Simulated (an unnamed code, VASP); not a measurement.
## Li: VASP beside the unnamed code

Contents of INCAR:

```
SYSTEM = Li
ALGO = Normal
EDIFF = 1E-6
ENCUT = 520
GGA = PE
ISIF = 2
ISMEAR = -1
LASPH = .True.
LCHARG = .False.
LREAL = .False.
LWAVE = .False.
NBANDS = 12
NELM = 80
PREC = Accurate
SIGMA = 0.05
```

The input KPOINTS:

```
k-points
0
Gamma
  12 12 12
  0 0 0
```

File POSCAR:

```
Li
1.0
    1.4656641558      0.8037930055      7.5638432004
   -1.6353337756      0.8348029849      7.5948531797
   -0.0579793801     -1.8662449905      7.6062036199
Li
3
Direct
    0.0000000000      0.0000000000      0.0000000000
    0.2220000000      0.2220000000      0.2220000000
    0.7780000000      0.7780000000      0.7780000000
```

Input for the unnamed code:

```yaml
crystal:
  lattice:
    - [1.4656641558, 0.8037930055, 7.5638432004]
    - [-1.6353337756, 0.8348029849, 7.5948531797]
    - [-0.0579793801, -1.8662449905, 7.6062036199]
  atoms:
    - { symbol: Li, position: [0.0, 0.0, 0.0] }
    - { symbol: Li, position: [0.222, 0.222, 0.222] }
    - { symbol: Li, position: [0.778, 0.778, 0.778] }
kpoints:
  mp_grid: { grid: [12, 12, 12] }
  band_path:
    path:
      - [0.0, 0.0, 0.0]
      - [0.0, 0.0, -0.5]
      - [0.5, 0.5, 0.5]
      - [0.0, 0.0, 0.0]
      - [0.0, -0.5, 0.0]
      - [0.5, 0.0, 0.0]
      - [0.0, 0.0, 0.0]
      - [0.5, 0.0, 0.5]
      - [0.0, -0.5, -0.5]
    npoints: 5
scf:
  occupations: { method: fermi_dirac, width: 0.05 }
hamiltonian:
  xc: pbe
  pseudopotentials: { kind: all_electron, lapw: { basis_error: 0.001 } }
output:
  forces: true
  stress: true
  eigenvalues: true
```

Change from the starting cell: equal xy, yz and zx shear strains of -2 %.

Alike in both runs: task single point; functional PBE; k mesh 12 × 12 × 12; occupations fermi-dirac, width 0.05 eV; no spin polarisation.

|  | VASP | unnamed code |
| --- | --- | --- |
| version | VASP 6.6.1 | unnamed code |
| potentials or method | VASP PAW PBE potentials, release 64 (Li_sv), cutoff 520 eV | all-electron LAPW, scalar-relativistic |

```tsv
	VASP	unnamed code	unnamed code less VASP
rms of the force components (eV/Å)	0.006	0.006	-0.0001
```

Atom by atom the forces differ by 0.000 eV/Å (rms over components). The unnamed code ran all-electron here, and VASP with PAW potentials.

Noted on VASP's run: the cutoff is under 1.25 times that of the potentials, so the pressure is a little rough.

Cost of the runs:

|  | VASP | unnamed code |
| --- | --- | --- |
| wall time | not given | 27 s |
| run on | 1 core | 1 thread |
| processor | Intel Xeon 8259CL | Intel Xeon Platinum 8488C (Sapphire Rapids) |
| launch command | `mpirun -np 1 vasp_std > vasp.out` | `dft run input.yaml --threads 1 --pin off --max-ram 6144MiB --backend cpu --events-out ev --progress --plain --runs-dir out` |

Each time is that of a single run on a host shared with other jobs, which can slow it. A run may also have computed things that aren't shown. The unnamed code was a development build.
